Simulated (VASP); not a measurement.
# Li in VASP: single point with PBE+D3(BJ)

Aim: the single point of Li with PBE+D3(BJ).

Program: VASP 6.6.1. These are calculated values, not measurements. Logs are shortened: lines on timing, memory, paths and dates and some standing lists are left out, and cuts for length are marked.

### Step 1. The cell of the first run

The cell holds a slab with vacuum, 16 atoms: a = 6.650 Å, b = 6.650 Å, c = 24.554 Å, α = 90.00°, β = 90.00°, γ = 90.00°.

### Step 2. Single point, PBE+D3(BJ)

INCAR reads:

```
SYSTEM = Li
PREC     = Accurate       ! precision mode
ENCUT    = 520            ! plane-wave cutoff, eV
EDIFF    = 1E-6           ! SCF threshold, eV
ISMEAR   = 0              ! smearing method
SIGMA    = 0.1            ! smearing width, eV
LREAL    = Auto         
LASPH    = .TRUE.         ! aspherical terms in the spheres
NELM     = 60             ! most SCF steps
ALGO     = Normal         ! electronic algorithm
ISIF     = 2              ! what is computed and relaxed
LWAVE    = .FALSE.        ! write WAVECAR
LCHARG   = .TRUE.         ! write CHGCAR
LDIPOL   = .TRUE.       
IDIPOL   = 3            
DIPOL    = 0.5 0.5 0.431
GGA      = PE             ! functional
IVDW     = 12             ! dispersion correction
LELF     = .TRUE.         ! ELF
LVHAR    = .TRUE.       
LVACPOTAV= .TRUE.       
NBANDS   = 38             ! bands
```

KPOINTS reads:

```
regular mesh
0
G
  3 3 1
  0 0 0
```

POSCAR reads:

```
Li
1.0
    6.6501031496      0.0000000000      0.0000000000
    0.0000000000      6.6501031496      0.0000000000
    0.0000000000      0.0000000000     24.5536773622
Li
16
Direct
    0.2500000000      0.7500000000      0.3258167761
    0.2500000000      0.2500000000      0.3258167761
    0.7500000000      0.7500000000      0.3258167761
    0.7500000000      0.2500000000      0.3258167761
    0.5000000000      0.5000000000      0.3935266252
    0.5000000000      0.0000000000      0.3935266252
    0.0000000000      0.5000000000      0.3935266252
    0.0000000000      0.0000000000      0.3935266252
    0.7485395388      0.2499663390      0.4633496508
    0.7632952387      0.7496797505      0.4660666516
    0.2503407461      0.2499553268      0.4611959402
    0.2377904970      0.7496785930      0.4651541298
    0.0111183455      0.0104261479      0.5465307817
    0.0113338605      0.4875024387      0.5466358775
    0.4944693804     -0.0023044913      0.5358745445
    0.4947107209      0.5017917930      0.5360235786
```

Potentials or basis: VASP PAW PBE potentials, release 64 (Li_sv).

The run is started by

```sh
$ cat potpaw_PBE.64/Li_sv/POTCAR > POTCAR
$ mpirun -np 1 vasp_std > vasp.out
```

OUTCAR:

```text
SYSTEM = Li
   PREC = Accurate
   ENCUT = 520
   EDIFF = 1E-6
   ISMEAR = 0
   LREAL = Auto
   LASPH = .TRUE.
   NELM = 60
   ISIF = 2
   GGA = PE
   IVDW = 12
 IVDW          = 12

 ion  position               nearest neighbor table
   1  0.250  0.750  0.326-
   2  0.250  0.250  0.326-
   3  0.750  0.750  0.326-
   4  0.750  0.250  0.326-
   5  0.500  0.500  0.394-
   6  0.500  0.000  0.394-
[... 8 lines left out ...]
  15  0.494  0.998  0.536-
  16  0.495  0.502  0.536-

  LATTYP: Found a simple tetragonal cell.
 ALAT       =     6.6501031496
 C/A-ratio  =     3.6922250392

  Lattice vectors:

 A1 = (   6.6501031496,   0.0000000000,   0.0000000000)
 A2 = (   0.0000000000,   6.6501031496,   0.0000000000)
 A3 = (   0.0000000000,   0.0000000000,  24.5536773622)

Analysis of symmetry for initial positions (statically):
=====================================================================
 Subroutine PRICEL returns:
 Original cell was already a primitive cell.

 Routine SETGRP: Setting up the symmetry group for a
 simple tetragonal supercell.

 Subroutine GETGRP returns: Found  1 space group operations
 (whereof  1 operations were pure point group operations)
 out of a pool of 16 trial point group operations.

The static configuration has the point symmetry C_1 .

Analysis of symmetry for dynamics (positions and initial velocities):
=====================================================================
 Subroutine PRICEL returns:
 Original cell was already a primitive cell.

 Routine SETGRP: Setting up the symmetry group for a
 simple tetragonal supercell.

 Subroutine GETGRP returns: Found  1 space group operations
 (whereof  1 operations were pure point group operations)
 out of a pool of 16 trial point group operations.

The dynamic configuration has the point symmetry C_1 .

 Subroutine INISYM returns: Found  1 space group operations
 (whereof  1 operations are pure point group operations),
 and found     1 'primitive' translations

----------------------------------------------------------------------------------------

                                     Primitive cell

  volume of cell :    1085.8587

  direct lattice vectors                    reciprocal lattice vectors
     6.650103150  0.000000000  0.000000000     0.150373607  0.000000000  0.000000000
     0.000000000  6.650103150  0.000000000     0.000000000  0.150373607  0.000000000
     0.000000000  0.000000000 24.553677362     0.000000000  0.000000000  0.040727097

  length of vectors
     6.650103150  6.650103150 24.553677362     0.150373607  0.150373607  0.040727097

  position of ions in fractional coordinates (direct lattice)
     0.250000000  0.750000000  0.325816776
     0.250000000  0.250000000  0.325816776
     0.750000000  0.750000000  0.325816776
     0.750000000  0.250000000  0.325816776
     0.500000000  0.500000000  0.393526625
     0.500000000  0.000000000  0.393526625
[... 8 lines left out ...]
     0.494469380  0.997695509  0.535874544
     0.494710721  0.501791793  0.536023579

  ion indices of the primitive-cell ions
   primitive index   ion index
                 1           1
                 2           2
                 3           3
                 4           4
                 5           5
                 6           6
[... 8 lines left out ...]
                15          15
                16          16

----------------------------------------------------------------------------------------

 KPOINTS: regular mesh

Automatic generation of k-mesh.
 Grid dimensions read from file:
 generate k-points for:    3    3    1

 Generating k-lattice:

  Cartesian coordinates                     Fractional coordinates (reciprocal lattice)
     0.050124536  0.000000000  0.000000000     0.333333333  0.000000000  0.000000000
     0.000000000  0.050124536  0.000000000     0.000000000  0.333333333  0.000000000
     0.000000000  0.000000000  0.040727097     0.000000000  0.000000000  1.000000000

  Length of vectors
     0.050124536  0.050124536  0.040727097

  Shift w.r.t. Gamma in fractional coordinates (k-lattice)
     0.000000000  0.000000000  0.000000000

 Subroutine IBZKPT returns following result:
 ===========================================

 Found      5 irreducible k-points:

 Following reciprocal coordinates:
            Coordinates               Weight
  0.000000  0.000000  0.000000      1.000000
  0.333333  0.000000  0.000000      2.000000
  0.000000  0.333333  0.000000      2.000000
  0.333333  0.333333  0.000000      2.000000
 -0.333333  0.333333  0.000000      2.000000
   k-points           NKPTS =      5   k-points in BZ     NKDIM =      5   number of bands    NBANDS=     38
   number of dos      NEDOS =    301   number of ions     NIONS =     16
   total plane-waves  NPLWV = 480000
   dimension x,y,z NGX =    50 NGY =   50 NGZ =  192
   dimension x,y,z NGXF=   100 NGYF=  100 NGZF=  384
   ions per type =              16
   NGX,Y,Z   is equivalent  to a cutoff of  12.50, 12.50, 13.00 a.u.
   NGXF,Y,Z  is equivalent  to a cutoff of  25.00, 25.00, 26.00 a.u.
 SYSTEM =  Li
   PREC   = accura    normal or accurate (medium, high low for compatibility)
   ISTART =      0    job   : 0-new  1-cont  2-samecut
   ICHARG =      2    charge: 1-file 2-atom 10-const
   ISPIN  =      1    spin polarized calculation?
   LNONCOLLINEAR =      F non collinear calculations
   LSORBIT =      F    spin-orbit coupling
   LASPH  =      T    aspherical Exc in radial PAW
   ENCUT  =  520.0 eV  38.22 Ry    6.18 a.u.  12.36 12.36 45.65*2*pi/ulx,y,z
   NELM   =     60;   NELMIN=  2; NELMDL= -5     # of ELM steps
   EDIFF  = 0.1E-05   stopping-criterion for ELM
   LREAL  =      T    real-space projection
   EDIFFG = 0.1E-04   stopping-criterion for IOM
   NSW    =      0    number of steps for IOM
   IBRION =     -1    ionic relax: 0-MD 1-quasi-New 2-CG
   NFREE  =      0    steps in history (QN), initial steepest desc. (CG)
   ISIF   =      2    stress and relaxation
   ISYM   =      2    0-nonsym 1-usesym 2-fastsym
   POTIM  = 0.5000    time-step for ionic-motion
   TEBEG  =    0.0;   TEEND  =   0.0 temperature during run
   PSTRESS=    0.0 pullay stress
   NELECT =      48.0000    total number of electrons
   NUPDOWN=      -1.0000    fix difference up-down
   EMIN   =  10.00;   EMAX   =-10.00  energy-range for DOS
   EFERMI =   0.00;   METHOD = LEGACY
   ISMEAR =     0;   SIGMA  =   0.10  broadening in eV -4-tet -1-fermi 0-gaus
   EFERMI_NEDOS =   21; number of points for ismear=-14 and -15
   IALGO  =     38    algorithm
   IMIX   =      4    mixing-type and parameters
     AMIX     =   0.40;   BMIX     =  1.00
     AMIX_MAG =   1.60;   BMIX_MAG =  1.00
  volume/ion in A,a.u.               =      67.87       457.98
  Fermi-wavevector in a.u.,A,eV,Ry     =   0.578847  1.093863  4.558828  0.335064
  Thomas-Fermi vector in A             =   1.622318
   LORBIT       =      0    0 simple, 1 ext, 2 COOP (PROOUT), +10 PAW based schemes
   GGA     = PE    functional components
   LHFCALC =     F    Hartree Fock is set to
   AEXX    =    0.0000 exact exchange contribution
   IVDW    =    12    specifies the selected vdW correction
   LEPSILON=     F    determine dielectric tensor
   LRPA    =     F    only Hartree local field effects (RPA)
 non-spin polarized calculation
 Gauss-broadening in eV      SIGMA  =   0.10
  energy-cutoff  :      520.00
  volume of cell :     1085.86
 maximum number of plane-waves:     29323
 NGX is ok and might be reduce to    50

 dipolmoment           0.000000      0.000000      0.156731 electrons x Angstroem

 number of electron      47.9999947 magnetization

 dipolmoment           0.000000      0.000000     -0.013458 electrons x Angstroem

 Free energy of the ion-electron system (eV)
  ---------------------------------------------------
  ext. energy  EPLUGINS =         0.00000000
  ---------------------------------------------------
  free energy    TOTEN  =       -27.82899550 eV

  energy without entropy =      -27.77548289  energy(sigma->0) =      -27.80223920

 E-fermi :  -1.8952     XC(G=0):  -2.8149

 val. band max:       -1.9026585288   @ k =   0.0000   0.0000   0.0000
 cond. band min:      -1.8947718022   @ k =   0.0000   0.0000   0.0000
 fundamental gap:      0.0078867266
 Fermi energy:        -1.8952334849

 k-point     1 :       0.0000    0.0000    0.0000
  band No.  band energies     occupation
      1     -49.2682      2.00000
      2     -49.2653      2.00000
      3     -49.1036      2.00000
      4     -49.1006      2.00000
      5     -49.0605      2.00000
      6     -49.0579      2.00000
[... 28 lines left out ...]
     35       0.6180      0.00000
     36       0.7211      0.00000

 k-point     2 :       0.3333    0.0000    0.0000
  band No.  band energies     occupation
      1     -49.2682      2.00000
      2     -49.2653      2.00000
      3     -49.1036      2.00000
      4     -49.1006      2.00000
      5     -49.0601      2.00000
      6     -49.0583      2.00000
[... 28 lines left out ...]
     35       0.7913      0.00000
     36       0.8364      0.00000

 k-point     3 :       0.0000    0.3333    0.0000
  band No.  band energies     occupation
      1     -49.2679      2.00000
      2     -49.2656      2.00000
      3     -49.1032      2.00000
      4     -49.1009      2.00000
      5     -49.0603      2.00000
      6     -49.0577      2.00000
[... 28 lines left out ...]
     35       0.7856      0.00000
     36       0.8407      0.00000

 k-point     4 :       0.3333    0.3333    0.0000
  band No.  band energies     occupation
      1     -49.2679      2.00000
      2     -49.2656      2.00000
      3     -49.1032      2.00000
      4     -49.1009      2.00000
      5     -49.0599      2.00000
      6     -49.0582      2.00000
[... 28 lines left out ...]
     35       0.8761      0.00000
     36       0.9481      0.00000

 k-point     5 :      -0.3333    0.3333    0.0000
  band No.  band energies     occupation
      1     -49.2679      2.00000
      2     -49.2656      2.00000
      3     -49.1032      2.00000
      4     -49.1009      2.00000
      5     -49.0599      2.00000
      6     -49.0582      2.00000
[... 28 lines left out ...]
     35       0.8761      0.00000
     36       0.9476      0.00000
 [bands above 36 left out]

------------------------ aborting loop because EDIFF is reached ----------------------------------------

 Edisp (eV)   -1.93819

 E8    (eV) :    -0.8458

  FORCE on cell =-STRESS in cart. coord.  units (eV):
  Direction    XX          YY          ZZ          XY          YZ          ZX
  --------------------------------------------------------------------------------------
  -------------------------------------------------------------------------------------
  Total      -3.74713    -3.69645     0.92851     0.00108     0.01335    -0.05858
  in kB      -5.52887    -5.45409     1.37000     0.00160     0.01969    -0.08644
  external pressure =       -3.20 kB  Pullay stress =        0.00 kB

 VOLUME and BASIS-vectors are now :
 -----------------------------------------------------------------------------
  energy-cutoff  :      520.00
  volume of cell :     1085.86
      direct lattice vectors                 reciprocal lattice vectors
     6.650103150  0.000000000  0.000000000     0.150373607  0.000000000  0.000000000
     0.000000000  6.650103150  0.000000000     0.000000000  0.150373607  0.000000000
     0.000000000  0.000000000 24.553677362     0.000000000  0.000000000  0.040727097

 POSITION                                       TOTAL-FORCE (eV/Angst)
 -----------------------------------------------------------------------------------
      1.66253      4.98758      8.00000        -0.002639      0.000106     -0.168928
      1.66253      1.66253      8.00000         0.003305      0.000186     -0.173069
      4.98758      4.98758      8.00000         0.001163      0.000099     -0.178195
      4.98758      1.66253      8.00000        -0.004266      0.000194     -0.173514
      3.32505      3.32505      9.66253         0.009604      0.061770      0.174522
      3.32505      0.00000      9.66253         0.009598     -0.063299      0.175538
[... 8 lines left out ...]
      3.28827      6.63478     13.15769         0.037964      0.034370      0.078251
      3.28988      3.33697     13.16135         0.037988     -0.034799      0.077241
 -----------------------------------------------------------------------------------
    total drift:                                0.001910      0.001022     -0.029602

  FREE ENERGIE OF THE ION-ELECTRON SYSTEM (eV)
  ---------------------------------------------------
  free  energy   TOTEN  =       -29.7671890531 eV

  energy  without entropy=      -29.7136764446  energy(sigma->0) =      -29.74043275

 vacuum level on the upper side and lower side of the slab         1.226         1.281
```

Run time: 18 min. Hardware: 1 thread of Intel Xeon 8259CL, shared host; peak memory 0.88 GiB.

Results:

* Free energy: -29.7672 eV
* Largest force: 0.187 eV/Å
* Band gap on the k mesh: zero (bands 24 and 25 overlap by 0.18 eV)
* Dispersion energy per atom: -0.121 eV

Forces on the atoms (eV/Å):
```
Li  -0.003  0.000 -0.169
Li   0.003  0.000 -0.173
Li   0.001  0.000 -0.178
Li  -0.004  0.000 -0.174
Li   0.010  0.062  0.175
Li   0.010 -0.063  0.176
Li  -0.011 -0.005  0.096
Li  -0.011  0.004  0.098
Li   0.098 -0.001  0.078
Li  -0.024 -0.001  0.015
Li  -0.074 -0.001  0.115
Li   0.032 -0.001 -0.007
Li  -0.050 -0.066 -0.102
Li  -0.052  0.073 -0.103
Li   0.038  0.034  0.078
Li   0.038 -0.035  0.077
```

Caveat: the cutoff is under 1.25 times the usual one of these potentials, so pressure, stress and relaxed cells hold a basis-set (Pulay) error.
